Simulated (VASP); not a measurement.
# Ti9O in VASP: a series of runs

Runs on Ti9O. Level: PBE. Tasks: single point.

All numbers are computed with VASP 6.6.1; they aren't measurements. Logs are shortened: lines on timing, memory, paths and dates and some standing lists are left out, and cuts for length are marked.

## (1) The cell of the first run

The cell holds a slab with vacuum, 10 atoms: a = 4.579 Å, b = 5.384 Å, c = 20.801 Å, α = 90.00°, β = 90.00°, γ = 115.17°.

## (2) Single point, PBE

Input file INCAR:

```
SYSTEM = Ti9O
PREC = Accurate
ENCUT = 520
EDIFF = 1E-7
ISMEAR = 0
SIGMA = 0.1
LREAL = .False.
LASPH = .True.
NELM = 60
ALGO = Normal
ISIF = 2
LWAVE = .False.
LCHARG = .False.
LDIPOL = .True.
IDIPOL = 3
DIPOL = 0.5 0.5 0.337
GGA = PE
NBANDS = 68
```

Input file KPOINTS:

```
regular mesh
0
Gamma
  7 6 1
  0 0 0
```

Input file POSCAR:

```
Ti9O
1.0
    4.5793473384      0.0000000000      0.0000000000
   -2.2896736692      4.8731803162      0.0000000000
    0.0000000000      0.0000000000     20.8008028743
Ti O
9 1
Direct
    0.5259511638      0.0519023277      0.1923002696
    0.8311413966      0.6622827932      0.2107665516
    0.1363316294      0.2726632588      0.2292328336
    0.3570925604      0.7141851209      0.3030979614
    0.6640848036      0.3281368293      0.3193552712
    0.9697449199      0.9393324566      0.3378269323
    0.1905287717      0.3816414157      0.4115069868
    0.5011079537      0.0025593275      0.4254608481
    0.8026484483      0.6055378328      0.4471367250
    0.8026484483      0.8555378328      0.4980565565
```

Potentials or basis: VASP PAW PBE potentials, release 64 (Ti_sv, O).

On the command line:

```bash
cat potpaw_PBE.64/Ti_sv/POTCAR potpaw_PBE.64/O/POTCAR > POTCAR
mpirun -np 1 vasp_std > vasp.out
```

OUTCAR:

```text
SYSTEM = Ti9O
   PREC = Accurate
   ENCUT = 520
   EDIFF = 1E-7
   ISMEAR = 0
   LREAL = .False.
   LASPH = .True.
   NELM = 60
   ISIF = 2
   GGA = PE

 ion  position               nearest neighbor table
   1  0.526  0.052  0.192-   3 2.64   3 2.64   4 2.83
   2  0.831  0.662  0.211-   5 2.78
   3  0.136  0.273  0.229-   4 2.64   1 2.64   1 2.64   6 2.78
   4  0.357  0.714  0.303-   6 2.64   6 2.64   3 2.64   7 2.78   1 2.83   8 2.91
   5  0.664  0.328  0.319-   8 2.72   2 2.78
   6  0.970  0.939  0.338-   4 2.64   4 2.64   7 2.64   3 2.78   9 2.80
   7  0.191  0.382  0.412-   9 2.64   9 2.64   6 2.64   4 2.78
   8  0.501  0.003  0.425-  10 2.40   5 2.72   4 2.91
   9  0.803  0.606  0.447-  10 1.71   7 2.64   7 2.64   6 2.80
  10  0.803  0.856  0.498-   9 1.71   8 2.40

  LATTYP: Found a base centered orthorhombic cell.
 ALAT       =     4.5793473384
 B/A-ratio  =     2.1283296313
 C/A-ratio  =     4.5423073065

  Lattice vectors:

 A1 = (   2.2896736692,  -4.8731803162,   0.0000000000)
 A2 = (   2.2896736692,   4.8731803162,   0.0000000000)
 A3 = (   0.0000000000,   0.0000000000,  20.8008028743)

Analysis of symmetry for initial positions (statically):
=====================================================================
 Subroutine PRICEL returns:
 Original cell was already a primitive cell.

 Routine SETGRP: Setting up the symmetry group for a
 base centered orthorhombic supercell.

 Subroutine GETGRP returns: Found  1 space group operations
 (whereof  1 operations were pure point group operations)
 out of a pool of  8 trial point group operations.

The static configuration has the point symmetry C_1 .

Analysis of symmetry for dynamics (positions and initial velocities):
=====================================================================
 Subroutine PRICEL returns:
 Original cell was already a primitive cell.

 Routine SETGRP: Setting up the symmetry group for a
 base centered orthorhombic supercell.

 Subroutine GETGRP returns: Found  1 space group operations
 (whereof  1 operations were pure point group operations)
 out of a pool of  8 trial point group operations.

The dynamic configuration has the point symmetry C_1 .

 Subroutine INISYM returns: Found  1 space group operations
 (whereof  1 operations are pure point group operations),
 and found     1 'primitive' translations

----------------------------------------------------------------------------------------

                                     Primitive cell

  volume of cell :     464.1904

  direct lattice vectors                    reciprocal lattice vectors
     4.579347338  0.000000000  0.000000000     0.218371730  0.102602401  0.000000000
    -2.289673669  4.873180316  0.000000000     0.000000000  0.205204802  0.000000000
     0.000000000  0.000000000 20.800802874     0.000000000  0.000000000  0.048075067

  length of vectors
     4.579347338  5.384281930 20.800802874     0.241274667  0.205204802  0.048075067

  position of ions in fractional coordinates (direct lattice)
     0.525951164  0.051902328  0.192300270
     0.831141397  0.662282793  0.210766552
     0.136331629  0.272663259  0.229232834
     0.357092560  0.714185121  0.303097961
     0.664084804  0.328136829  0.319355271
     0.969744920  0.939332457  0.337826932
     0.190528772  0.381641416  0.411506987
     0.501107954  0.002559328  0.425460848
     0.802648448  0.605537833  0.447136725
     0.802648448  0.855537833  0.498056557

  ion indices of the primitive-cell ions
   primitive index   ion index
                 1           1
                 2           2
                 3           3
                 4           4
                 5           5
                 6           6
                 7           7
                 8           8
[... 33 lines left out ...]
|     Your reciprocal lattice and k-lattice belong to different lattice       |
|     classes:                                                                |
|                                                                             |
|        The reciprocal lattice is base centered orthorhombic,                |
|        whereas your k-lattice is simple monoclinic.                         |
|                                                                             |
|     Results are often still useful ...                                      |
|                                                                             |
 -----------------------------------------------------------------------------

 WARNING: IBZKPT: internal override: KBLOWUP is changed to .FALSE.
      ... skipping the blow-up phase ...

 Subroutine IBZKPT returns following result:
 ===========================================

 Found     22 irreducible k-points:

 Following reciprocal coordinates:
            Coordinates               Weight
  0.000000  0.000000  0.000000      1.000000
  0.142857  0.000000  0.000000      2.000000
  0.285714  0.000000  0.000000      2.000000
  0.428571  0.000000  0.000000      2.000000
  0.000000  0.166667  0.000000      2.000000
  0.142857  0.166667  0.000000      2.000000
[... 14 lines left out ...]
  0.285714  0.500000  0.000000      2.000000
  0.428571  0.500000  0.000000      2.000000
   k-points           NKPTS =     22   k-points in BZ     NKDIM =     22   number of bands    NBANDS=     68
   number of dos      NEDOS =    301   number of ions     NIONS =     10
   total plane-waves  NPLWV = 230400
   dimension x,y,z NGX =    36 NGY =   40 NGZ =  160
   dimension x,y,z NGXF=    72 NGYF=   80 NGZF=  320
   ions per type =               9   1
   NGX,Y,Z   is equivalent  to a cutoff of  13.07, 12.35, 12.79 a.u.
   NGXF,Y,Z  is equivalent  to a cutoff of  26.14, 24.70, 25.58 a.u.
 SYSTEM =  Ti9O
   PREC   = accura    normal or accurate (medium, high low for compatibility)
   ISTART =      0    job   : 0-new  1-cont  2-samecut
   ICHARG =      2    charge: 1-file 2-atom 10-const
   ISPIN  =      1    spin polarized calculation?
   LNONCOLLINEAR =      F non collinear calculations
   LSORBIT =      F    spin-orbit coupling
   LASPH  =      T    aspherical Exc in radial PAW
   ENCUT  =  520.0 eV  38.22 Ry    6.18 a.u.   8.51 10.01 38.68*2*pi/ulx,y,z
   NELM   =     60;   NELMIN=  2; NELMDL= -5     # of ELM steps
   EDIFF  = 0.1E-06   stopping-criterion for ELM
   LREAL  =      F    real-space projection
   EDIFFG = 0.1E-05   stopping-criterion for IOM
   NSW    =      0    number of steps for IOM
   IBRION =     -1    ionic relax: 0-MD 1-quasi-New 2-CG
   NFREE  =      0    steps in history (QN), initial steepest desc. (CG)
   ISIF   =      2    stress and relaxation
   ISYM   =      2    0-nonsym 1-usesym 2-fastsym
   POTIM  = 0.5000    time-step for ionic-motion
   TEBEG  =    0.0;   TEEND  =   0.0 temperature during run
   PSTRESS=    0.0 pullay stress
   NELECT =     114.0000    total number of electrons
   NUPDOWN=      -1.0000    fix difference up-down
   EMIN   =  10.00;   EMAX   =-10.00  energy-range for DOS
   EFERMI =   0.00;   METHOD = LEGACY
   ISMEAR =     0;   SIGMA  =   0.10  broadening in eV -4-tet -1-fermi 0-gaus
   EFERMI_NEDOS =   21; number of points for ismear=-14 and -15
   IALGO  =     38    algorithm
   IMIX   =      4    mixing-type and parameters
     AMIX     =   0.40;   BMIX     =  1.00
     AMIX_MAG =   1.60;   BMIX_MAG =  1.00
  volume/ion in A,a.u.               =      46.42       313.25
  Fermi-wavevector in a.u.,A,eV,Ry     =   1.025206  1.937358 14.300362  1.051047
  Thomas-Fermi vector in A             =   2.159034
   LORBIT       =      0    0 simple, 1 ext, 2 COOP (PROOUT), +10 PAW based schemes
   GGA     = PE    functional components
   LHFCALC =     F    Hartree Fock is set to
   AEXX    =    0.0000 exact exchange contribution
   IVDW    =     0    specifies the selected vdW correction
   LEPSILON=     F    determine dielectric tensor
   LRPA    =     F    only Hartree local field effects (RPA)
 non-spin polarized calculation
 Gauss-broadening in eV      SIGMA  =   0.10
  energy-cutoff  :      520.00
  volume of cell :      464.19
 maximum number of plane-waves:     12546
 NGX is ok and might be reduce to    36

 dipolmoment           0.000000      0.000000     -0.006349 electrons x Angstroem

 number of electron     114.0000006 magnetization

 dipolmoment           0.000000      0.000000      0.144986 electrons x Angstroem

 Free energy of the ion-electron system (eV)
  ---------------------------------------------------
  ext. energy  EPLUGINS =         0.00000000
  ---------------------------------------------------
  free energy    TOTEN  =       -73.54965806 eV

  energy without entropy =      -73.46585815  energy(sigma->0) =      -73.50775810

 E-fermi :  -0.0223     XC(G=0):  -4.9253

 val. band max:       -0.0257458780   @ k =   0.4286   0.5000   0.0000
 cond. band min:      -0.0163608138   @ k =   0.1429   0.3333   0.0000
 fundamental gap:      0.0093850641
 Fermi energy:        -0.0222549972

 k-point     1 :       0.0000    0.0000    0.0000
  band No.  band energies     occupation
      1     -57.0280      2.00000
      2     -56.9775      2.00000
      3     -56.8724      2.00000
      4     -56.7759      2.00000
      5     -56.7316      2.00000
      6     -56.6384      2.00000
[... 1551 lines left out ...]
     67       0.9953      0.00000
     68       1.1060      0.00000

------------------------ aborting loop because EDIFF is reached ----------------------------------------

 vacuum level on the upper side and lower side of the slab       (xc-potential included)         0.537        -0.672

  FORCE on cell =-STRESS in cart. coord.  units (eV):
  Direction    XX          YY          ZZ          XY          YZ          ZX
  --------------------------------------------------------------------------------------
  -------------------------------------------------------------------------------------
  Total       -4.0194823     -3.3374880      0.4642532     -0.0812562      3.2775820     -2.0199495
  in kB      -13.8734522    -11.5195132      1.6023939     -0.2804599     11.3127446     -6.9719608
  external PRESSURE =      -7.9301905 kB  Pullay stress =       0.0000000 kB

 VOLUME and BASIS-vectors are now :
 -----------------------------------------------------------------------------
  energy-cutoff  :      520.00
  volume of cell :      464.19
      direct lattice vectors                 reciprocal lattice vectors
     4.579347338  0.000000000  0.000000000     0.218371730  0.102602401  0.000000000
    -2.289673669  4.873180316  0.000000000     0.000000000  0.205204802  0.000000000
     0.000000000  0.000000000 20.800802874     0.000000000  0.000000000  0.048075067

 POSITION                                       TOTAL-FORCE (eV/Angst)
 -----------------------------------------------------------------------------------
      2.28967      0.25293      4.00000        -0.020821      0.006001      0.089910
      2.28967      3.22742      4.38411         0.001638     -0.318437      0.426181
     -0.00000      1.32874      4.76823        -0.021347      0.054855     -0.145632
     -0.00000      3.48035      6.30468         0.044957      0.161885     -0.202883
      2.28975      1.59907      6.64285        -0.004204     -0.127111     -0.325734
      2.29003      4.57754      7.02707         0.085574      0.147412     -0.616895
     -0.00134      1.85981      8.55968         0.081055     -0.810911     -0.100869
      2.28889      0.01247      8.84993         0.915895     -1.141817      1.362992
      2.28912      2.95090      9.30080         0.264158      0.743898     -0.592638
      1.71670      4.16919     10.35998        -1.346904      1.284227      0.105569
 -----------------------------------------------------------------------------------
    total drift:                                0.000161      0.000164      0.000387

  FREE ENERGIE OF THE ION-ELECTRON SYSTEM (eV)
  ---------------------------------------------------
  free  energy   TOTEN  =       -73.5496580552 eV

  energy  without entropy=      -73.4658581470  energy(sigma->0) =      -73.50775810

 vacuum level on the upper side and lower side of the slab         5.109         3.891
```

It took 28 min on 1 thread of Intel Xeon 6975P-C (Granite Rapids), shared host; peak memory 0.78 GiB.

Results:

```yaml
Free_energy: -73.5497 eV
Largest_force: 2.000 eV/Å
Band_gap_on_the_k_mesh: zero (bands 57 and 58 overlap by 0.10 eV)
```

Forces on the atoms (eV/Å):
```
Ti  -0.021  0.006  0.090
Ti   0.002 -0.318  0.426
Ti  -0.021  0.055 -0.146
Ti   0.045  0.162 -0.203
Ti  -0.004 -0.127 -0.326
Ti   0.086  0.147 -0.617
Ti   0.081 -0.811 -0.101
Ti   0.916 -1.142  1.363
Ti   0.264  0.744 -0.593
O   -1.347  1.284  0.106
```

Levels at points of the mesh, in eV from the Fermi level:
```csv
k point,band 55,band 56,band 57,band 58,band 59,band 60
"(0.00, 0.00, 0.00)",-0.07,-0.05,0.06,0.11,0.27,0.38
"(0.00, 0.50, 0.00)",-0.54,-0.35,-0.14,-0.04,0.31,0.41
```

## (3) Single point, PBE

Input file INCAR:

```
ALGO = Normal ; DIPOL = 0.5 0.5 0.338
EDIFF = 1E-6 ; ENCUT = 520
GGA = PE ; IDIPOL = 3
ISIF = 2 ; ISMEAR = 0
LASPH = T ; LCHARG = F
LDIPOL = T ; LREAL = F
LWAVE = F ; NBANDS = 68
NELM = 100 ; PREC = Accurate
SIGMA = 0.1
```

Input file KPOINTS:

```
k-points
0
Gamma
  7 6 1
```

Edit POSCAR of step 2 so:

```diff
@@ -17,2 +17,2 @@
     0.8026484483      0.6055378328      0.4471367250
-    0.8026484483      0.8555378328      0.4980565565
+    1.0526484483      0.6055378328      0.5060435801
```

Potentials or basis: VASP PAW PBE potentials, release 64 (Ti_sv, O).

On the command line:

```bash
cat potpaw_PBE.64/Ti_sv/POTCAR potpaw_PBE.64/O/POTCAR > POTCAR
mpirun -np 1 vasp_std > vasp.out
```

Wall time 21 min (1 thread of Intel Xeon 6975P-C (Granite Rapids), shared host); peak memory 0.78 GiB.

Results (log left out):

| Property | Result |
| --- | --- |
| Free energy | -73.7977 eV |
| Largest force | 2.135 eV/Å |
| Band gap on the k mesh | zero (bands 57 and 58 overlap by 0.09 eV) |

Forces in eV/Å, atoms in the order of the input:
```
Ti   0.030  0.028  0.111
Ti  -0.010 -0.286  0.454
Ti   0.042  0.056 -0.195
Ti   0.058  0.058 -0.148
Ti   0.020 -0.149 -0.255
Ti  -0.090  0.108 -0.033
Ti  -0.181  0.046  0.278
Ti  -0.632 -0.295  0.565
Ti  -1.366  0.397 -0.939
O    2.129  0.038  0.160
```

Levels at points of the mesh, in eV from the Fermi level:
```
           k point  band 55  band 56  band 57  band 58  band 59  band 60
(0.00, 0.00, 0.00)    -0.09    -0.01     0.05     0.10     0.34     0.42
(0.00, 0.50, 0.00)    -0.40    -0.27    -0.16     0.11     0.25     0.51
```

## (4) Single point, PBE

Input file INCAR:

```
SYSTEM = Ti9O
  PREC = Accurate
  ENCUT = 520
  EDIFF = 1E-6
  ISMEAR = 0
  SIGMA = 0.1
  LREAL = .False.
  LASPH = .True.
  NELM = 100
  ALGO = Normal
  ISIF = 2
  LWAVE = .False.
  LCHARG = .False.
  LDIPOL = .True.
  IDIPOL = 3
  DIPOL = 0.5 0.5 0.337
  GGA = PE
  NBANDS = 68
```

Input file KPOINTS:

```
Automatic mesh
0
Gamma
  7 6 1
  0 0 0
```

Edit POSCAR of step 3 so:

```diff
@@ -17,2 +17,2 @@
     0.8026484483      0.6055378328      0.4471367250
-    1.0526484483      0.6055378328      0.5060435801
+    0.8026484483      1.3555378328      0.4962142207
```

On the command line:

```bash
cat potpaw_PBE.64/Ti_sv/POTCAR potpaw_PBE.64/O/POTCAR > POTCAR
mpirun -np 1 vasp_std > vasp.out
```

Run time: 23 min. Hardware: 1 thread of Intel Xeon 6975P-C (Granite Rapids), shared host; peak memory 0.79 GiB.

The run converged. Its results:

* Free energy: -74.6635 eV
* Largest force: 3.067 eV/Å
* Band gap on the k mesh: zero (bands 57 and 58 overlap by 0.10 eV)

Forces in eV/Å, atoms in the order of the input:
```
Ti  -0.003  0.070  0.081
Ti   0.016 -0.310  0.420
Ti   0.036  0.126 -0.185
Ti   0.060  0.192 -0.264
Ti  -0.014 -0.057 -0.266
Ti  -0.060  0.077 -0.057
Ti  -0.663  0.056  0.604
Ti   0.198  0.775  0.899
Ti  -0.624  1.948 -1.344
O    1.053 -2.879  0.111
```

Levels at points of the mesh, in eV from the Fermi level:
```
           k point  band 54  band 55  band 56  band 57  band 58  band 59  band 60  band 61
(0.00, 0.00, 0.00)    -0.60    -0.35    -0.05     0.09     0.26     0.36     0.47     0.51
(0.00, 0.50, 0.00)    -0.63    -0.52    -0.37    -0.12     0.03     0.22     0.56     0.67
```

## (5) Overview

| cell | gap on the mesh (eV) | largest force (eV/Å) |
| --- | --- | --- |
| as given, atomic positions A | none | 2.00 |
| as given, atomic positions B | none | 2.14 |
| as given, atomic positions C | none | 3.07 |

Alike in all rows: task single point; level PBE; potentials or basis VASP PAW PBE potentials, release 64 (Ti_sv, O); no spin polarisation; k mesh 7 × 6 × 1; cutoff (eV) 520; smearing gaussian 0.1 eV.

Absolute energies hang on the potentials; compare differences alone.
